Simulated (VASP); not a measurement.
# BP2 (P4_2/mnm) in VASP: single point with PBE

Aim: the single point of BP2 with PBE.

All numbers are computed with VASP 6.6.1; they aren't measurements. Logs are shortened: lines on timing, memory, paths and dates and some standing lists are left out, and cuts for length are marked.

### Step 1. The cell of the first run

It takes space group P4_2/mnm (No. 136, tetragonal). The conventional cell has a = 5.232 Å, b = 5.232 Å, c = 3.090 Å, α = 90.00°, β = 90.00°, γ = 90.00°. Within 2.7 Å of B (site symmetry mmm) lie 6 P at 2.00 to 2.43 Å. Within 2.7 Å of P (site symmetry m2m) lie 3 B at 2.00 to 2.43 Å and 1 P at 2.54 Å.

The cell was built from a structure type or drawn by symmetry, and may not be a known phase.

### Step 2. Single point, PBE

File INCAR:

```
ALGO = Normal ; EDIFF = 1E-6
ENCUT = 500 ; GGA = PE
GGA_COMPAT = F ; ISIF = 2
ISMEAR = 0 ; LASPH = T
LCHARG = F ; LREAL = F
LWAVE = F ; NBANDS = 22
NELM = 120 ; PREC = Accurate
SIGMA = 0.2
```

File KPOINTS:

```
k-points
0
Gamma
  3 3 5
```

File POSCAR:

```
BP2
1.0
    5.2324488601      0.0000000000      0.0000000000
    0.0000000000      5.2324488601      0.0000000000
    0.0000000000      0.0000000000      3.0898453544
B P
2 4
Direct
    0.0000000000      0.0000000000      0.0000000000
    0.5000000000      0.5000000000      0.5000000000
    0.3280940078      0.3280940078      0.0000000000
    0.6719059922      0.6719059922      0.0000000000
    0.1719059922      0.8280940078      0.5000000000
    0.8280940078      0.1719059922      0.5000000000
```

Potentials or basis: VASP PAW PBE potentials, release 64 (B, P).

Launch:

```bash
> cat potpaw_PBE.64/B/POTCAR potpaw_PBE.64/P/POTCAR > POTCAR
> mpirun -np 1 vasp_std > vasp.out
```

OUTCAR:

```text
EDIFF = 1E-6
   ENCUT = 500
   GGA = PE
   ISIF = 2
   ISMEAR = 0
   LASPH = T
   LREAL = F
   NELM = 120
   PREC = Accurate

 ion  position               nearest neighbor table
   1  0.000  0.000  0.000-   5 2.00   6 2.00   5 2.00   6 2.00   3 2.43   4 2.43
   2  0.500  0.500  0.500-   3 2.00   4 2.00   3 2.00   4 2.00   5 2.43   6 2.43
   3  0.328  0.328  0.000-   2 2.00   2 2.00   1 2.43   4 2.54
   4  0.672  0.672  0.000-   2 2.00   2 2.00   1 2.43   3 2.54
   5  0.172  0.828  0.500-   1 2.00   1 2.00   2 2.43   6 2.54
   6  0.828  0.172  0.500-   1 2.00   1 2.00   2 2.43   5 2.54

  LATTYP: Found a simple tetragonal cell.
 ALAT       =     5.2324488601
 C/A-ratio  =     0.5905161115

  Lattice vectors:

 A1 = (   5.2324488601,   0.0000000000,   0.0000000000)
 A2 = (   0.0000000000,   5.2324488601,   0.0000000000)
 A3 = (   0.0000000000,   0.0000000000,   3.0898453544)

Analysis of symmetry for initial positions (statically):
=====================================================================
 Subroutine PRICEL returns:
 Original cell was already a primitive cell.

 Routine SETGRP: Setting up the symmetry group for a
 simple tetragonal supercell.

 Subroutine GETGRP returns: Found 16 space group operations
 (whereof  8 operations were pure point group operations)
 out of a pool of 16 trial point group operations.

The static configuration has the point symmetry D_2h.
 The point group associated with its full space group is D_4h.

Analysis of symmetry for dynamics (positions and initial velocities):
=====================================================================
 Subroutine PRICEL returns:
 Original cell was already a primitive cell.

 Routine SETGRP: Setting up the symmetry group for a
 simple tetragonal supercell.

 Subroutine GETGRP returns: Found 16 space group operations
 (whereof  8 operations were pure point group operations)
 out of a pool of 16 trial point group operations.

The dynamic configuration has the point symmetry D_2h.
 The point group associated with its full space group is D_4h.

 Subroutine INISYM returns: Found 16 space group operations
 (whereof  8 operations are pure point group operations),
 and found     1 'primitive' translations

----------------------------------------------------------------------------------------

                                     Primitive cell

  volume of cell :      84.5954

  direct lattice vectors                    reciprocal lattice vectors
     5.232448860  0.000000000  0.000000000     0.191115102  0.000000000  0.000000000
     0.000000000  5.232448860  0.000000000     0.000000000  0.191115102  0.000000000
     0.000000000  0.000000000  3.089845354     0.000000000  0.000000000  0.323640793

  length of vectors
     5.232448860  5.232448860  3.089845354     0.191115102  0.191115102  0.323640793

  position of ions in fractional coordinates (direct lattice)
     0.000000000  0.000000000  0.000000000
     0.500000000  0.500000000  0.500000000
     0.328094008  0.328094008  0.000000000
     0.671905992  0.671905992  0.000000000
     0.171905992  0.828094008  0.500000000
     0.828094008  0.171905992  0.500000000

  ion indices of the primitive-cell ions
   primitive index   ion index
                 1           1
                 2           2
                 3           3
                 4           4
                 5           5
                 6           6

----------------------------------------------------------------------------------------

 KPOINTS: k-points

Automatic generation of k-mesh.
 Grid dimensions read from file:
 generate k-points for:    3    3    5

 Generating k-lattice:

  Cartesian coordinates                     Fractional coordinates (reciprocal lattice)
     0.063705034  0.000000000  0.000000000     0.333333333  0.000000000  0.000000000
     0.000000000  0.063705034  0.000000000     0.000000000  0.333333333  0.000000000
     0.000000000  0.000000000  0.064728159     0.000000000  0.000000000  0.200000000

  Length of vectors
     0.063705034  0.063705034  0.064728159

  Shift w.r.t. Gamma in fractional coordinates (k-lattice)
     0.000000000  0.000000000  0.000000000

 Subroutine IBZKPT returns following result:
 ===========================================

 Found      9 irreducible k-points:

 Following reciprocal coordinates:
            Coordinates               Weight
  0.000000  0.000000  0.000000      1.000000
  0.333333  0.000000  0.000000      4.000000
  0.333333  0.333333  0.000000      4.000000
  0.000000  0.000000  0.200000      2.000000
  0.333333  0.000000  0.200000      8.000000
  0.333333  0.333333  0.200000      8.000000
  0.000000  0.000000  0.400000      2.000000
  0.333333  0.000000  0.400000      8.000000
  0.333333  0.333333  0.400000      8.000000
   k-points           NKPTS =      9   k-points in BZ     NKDIM =      9   number of bands    NBANDS=     22
   number of dos      NEDOS =    301   number of ions     NIONS =      6
   total plane-waves  NPLWV =  38400
   dimension x,y,z NGX =    40 NGY =   40 NGZ =   24
   dimension x,y,z NGXF=    80 NGYF=   80 NGZF=   48
   ions per type =               2   4
   NGX,Y,Z   is equivalent  to a cutoff of  12.71, 12.71, 12.91 a.u.
   NGXF,Y,Z  is equivalent  to a cutoff of  25.42, 25.42, 25.83 a.u.
 SYSTEM =  unknown system
   PREC   = accura    normal or accurate (medium, high low for compatibility)
   ISTART =      0    job   : 0-new  1-cont  2-samecut
   ICHARG =      2    charge: 1-file 2-atom 10-const
   ISPIN  =      1    spin polarized calculation?
   LNONCOLLINEAR =      F non collinear calculations
   LSORBIT =      F    spin-orbit coupling
   LASPH  =      T    aspherical Exc in radial PAW
   ENCUT  =  500.0 eV  36.75 Ry    6.06 a.u.   9.54  9.54  5.63*2*pi/ulx,y,z
   NELM   =    120;   NELMIN=  2; NELMDL= -5     # of ELM steps
   EDIFF  = 0.1E-05   stopping-criterion for ELM
   LREAL  =      F    real-space projection
[... 7 lines left out ...]
   TEBEG  =    0.0;   TEEND  =   0.0 temperature during run
   PSTRESS=    0.0 pullay stress
   NELECT =      26.0000    total number of electrons
   NUPDOWN=      -1.0000    fix difference up-down
   EMIN   =  10.00;   EMAX   =-10.00  energy-range for DOS
   EFERMI =   0.00;   METHOD = LEGACY
   ISMEAR =     0;   SIGMA  =   0.20  broadening in eV -4-tet -1-fermi 0-gaus
   EFERMI_NEDOS =   21; number of points for ismear=-14 and -15
   IALGO  =     38    algorithm
   IMIX   =      4    mixing-type and parameters
     AMIX     =   0.40;   BMIX     =  1.00
     AMIX_MAG =   1.60;   BMIX_MAG =  1.00
  volume/ion in A,a.u.               =      14.10        95.15
  Fermi-wavevector in a.u.,A,eV,Ry     =   1.104800  2.087769 16.607043  1.220583
  Thomas-Fermi vector in A             =   2.241278
   LORBIT       =      0    0 simple, 1 ext, 2 COOP (PROOUT), +10 PAW based schemes
   GGA     = PE    functional components
   LHFCALC =     F    Hartree Fock is set to
   AEXX    =    0.0000 exact exchange contribution
   IVDW    =     0    specifies the selected vdW correction
   LEPSILON=     F    determine dielectric tensor
   LRPA    =     F    only Hartree local field effects (RPA)
 non-spin polarized calculation
 Gauss-broadening in eV      SIGMA  =   0.20
  energy-cutoff  :      500.00
  volume of cell :       84.60
 maximum number of plane-waves:      2167
 NGX is ok and might be reduce to    40
   NGX = 19   NGY = 19   NGZ = 11

 number of electron      26.0000002 magnetization

 Free energy of the ion-electron system (eV)
  ---------------------------------------------------
  ext. energy  EPLUGINS =         0.00000000
  ---------------------------------------------------
  free energy    TOTEN  =       -30.84988540 eV

  energy without entropy =      -30.81127708  energy(sigma->0) =      -30.83058124

 E-fermi :   7.2346     XC(G=0): -10.6518

 val. band max:        7.2168971803   @ k =   0.3333   0.3333   0.0000
 cond. band min:       7.4198923184   @ k =   0.3333   0.3333   0.0000
 fundamental gap:      0.2029951380
 Fermi energy:         7.2346438030

 k-point     1 :       0.0000    0.0000    0.0000
  band No.  band energies     occupation
      1      -8.5425      2.00000
      2      -5.9741      2.00000
      3      -3.8324      2.00000
      4      -3.8324      2.00000
      5       1.4246      2.00000
      6       1.8517      2.00000
[... 14 lines left out ...]
     21      14.1745      0.00000
     22      14.4400      0.00000

 k-point     2 :       0.3333    0.0000    0.0000
  band No.  band energies     occupation
      1      -8.1085      2.00000
      2      -6.9482      2.00000
      3      -3.4933      2.00000
      4      -3.2685      2.00000
      5      -0.3261      2.00000
      6       0.1791      2.00000
[... 14 lines left out ...]
     21      13.5317      0.00000
     22      13.5336      0.00000

 k-point     3 :       0.3333    0.3333    0.0000
  band No.  band energies     occupation
      1      -7.7570      2.00000
      2      -7.0999      2.00000
      3      -4.3193      2.00000
      4      -3.7192      2.00000
      5       0.3569      2.00000
      6       2.2255      2.00000
[... 14 lines left out ...]
     21      13.1703      0.00000
     22      13.7447      0.00000

 k-point     4 :       0.0000    0.0000    0.2000
  band No.  band energies     occupation
      1      -8.0205      2.00000
      2      -5.5513      2.00000
      3      -3.3010      2.00000
      4      -3.3010      2.00000
      5      -0.0433      2.00000
      6       1.8608      2.00000
[... 14 lines left out ...]
     21      13.0019      0.00000
     22      13.7483      0.00000

 k-point     5 :       0.3333    0.0000    0.2000
  band No.  band energies     occupation
      1      -7.5950      2.00000
      2      -6.4677      2.00000
      3      -2.9915      2.00000
      4      -2.8081      2.00000
      5      -0.0225      2.00000
      6       0.6391      2.00000
[... 14 lines left out ...]
     21      13.0979      0.00000
     22      13.1481      0.00000

 k-point     6 :       0.3333    0.3333    0.2000
  band No.  band energies     occupation
      1      -7.2538      2.00000
      2      -6.6203      2.00000
      3      -3.7777      2.00000
      4      -3.2193      2.00000
      5       0.6339      2.00000
      6       0.8085      2.00000
[... 14 lines left out ...]
     21      13.0367      0.00000
     22      13.3550      0.00000

 k-point     7 :       0.0000    0.0000    0.4000
  band No.  band energies     occupation
      1      -6.5229      2.00000
      2      -4.8975      2.00000
      3      -2.4966      2.00000
      4      -1.8974      2.00000
      5      -1.8974      2.00000
      6      -1.0739      2.00000
[... 14 lines left out ...]
     21      14.8673      0.00000
     22      14.8673      0.00000

 k-point     8 :       0.3333    0.0000    0.4000
  band No.  band energies     occupation
      1      -6.1508      2.00000
      2      -5.2970      2.00000
      3      -2.9418      2.00000
      4      -2.3847      2.00000
      5      -0.8058      2.00000
      6      -0.7234      2.00000
[... 14 lines left out ...]
     21      12.2261      0.00000
     22      13.4213      0.00000

 k-point     9 :       0.3333    0.3333    0.4000
  band No.  band energies     occupation
      1      -5.8717      2.00000
      2      -5.4054      2.00000
      3      -2.7588      2.00000
      4      -2.3214      2.00000
      5      -1.9350      2.00000
      6      -1.0576      2.00000
[... 14 lines left out ...]
     21      13.5286      0.00000
     22      13.5325      0.00000

------------------------ aborting loop because EDIFF is reached ----------------------------------------

  FORCE on cell =-STRESS in cart. coord.  units (eV):
  Direction    XX          YY          ZZ          XY          YZ          ZX
  --------------------------------------------------------------------------------------
  -------------------------------------------------------------------------------------
  Total       -0.1799859     -0.1799859     -0.0130552     -0.0000000      0.0000000      0.0000000
  in kB       -3.4088073     -3.4088073     -0.2472570     -0.0000000      0.0000000      0.0000000
  external PRESSURE =      -2.3549572 kB  Pullay stress =       0.0000000 kB

 VOLUME and BASIS-vectors are now :
 -----------------------------------------------------------------------------
  energy-cutoff  :      500.00
  volume of cell :       84.60
      direct lattice vectors                 reciprocal lattice vectors
     5.232448860  0.000000000  0.000000000     0.191115102  0.000000000  0.000000000
     0.000000000  5.232448860  0.000000000     0.000000000  0.191115102  0.000000000
     0.000000000  0.000000000  3.089845354     0.000000000  0.000000000  0.323640793

 POSITION                                       TOTAL-FORCE (eV/Angst)
 -----------------------------------------------------------------------------------
      0.00000      0.00000      0.00000         0.000000      0.000000      0.000000
      2.61622      2.61622      1.54492         0.000000      0.000000      0.000000
      1.71674      1.71674      0.00000         0.041591      0.041591     -0.000000
      3.51571      3.51571      0.00000        -0.041591     -0.041591      0.000000
      0.89949      4.33296      1.54492        -0.041591      0.041591     -0.000000
      4.33296      0.89949      1.54492         0.041591     -0.041591      0.000000
 -----------------------------------------------------------------------------------
    total drift:                                0.000000     -0.000000      0.000000

  FREE ENERGIE OF THE ION-ELECTRON SYSTEM (eV)
  ---------------------------------------------------
  free  energy   TOTEN  =       -30.8498853979 eV

  energy  without entropy=      -30.8112770756  energy(sigma->0) =      -30.83058124
```

Wall time 25 s (1 thread of Intel Xeon 8259CL, shared host); peak memory 0.18 GiB.

Results:

- Free energy: -30.8499 eV
- Pressure: -0.2 GPa
- Largest force: 0.059 eV/Å
- Band gap on the k mesh: zero (bands 13 and 14 overlap by 2.19 eV)

Forces in eV/Å, atoms in the order of the input:
```
B    0.000  0.000  0.000
B    0.000  0.000  0.000
P    0.042  0.042  0.000
P   -0.042 -0.042  0.000
P   -0.042  0.042  0.000
P    0.042 -0.042  0.000
```

Stress tensor (GPa, compression positive):
```
-0.34  0.00  0.00
 0.00 -0.34  0.00
 0.00  0.00 -0.02
```

Levels at points of the mesh, in eV from the Fermi level:
| k point | band 9 | band 10 | band 11 | band 12 | band 13 | band 14 | band 15 | band 16 | band 17 | band 18 |
| --- | --- | --- | --- | --- | --- | --- | --- | --- | --- | --- |
| (0.00, 0.00, 0.00) | -4.10 | -3.91 | -2.86 | 1.61 | 1.78 | 1.78 | 1.90 | 1.90 | 2.91 | 3.25 |

Caveat: the k points lie up to 0.41 Å⁻¹ apart, too coarse for converged energies and pressures of a metal.
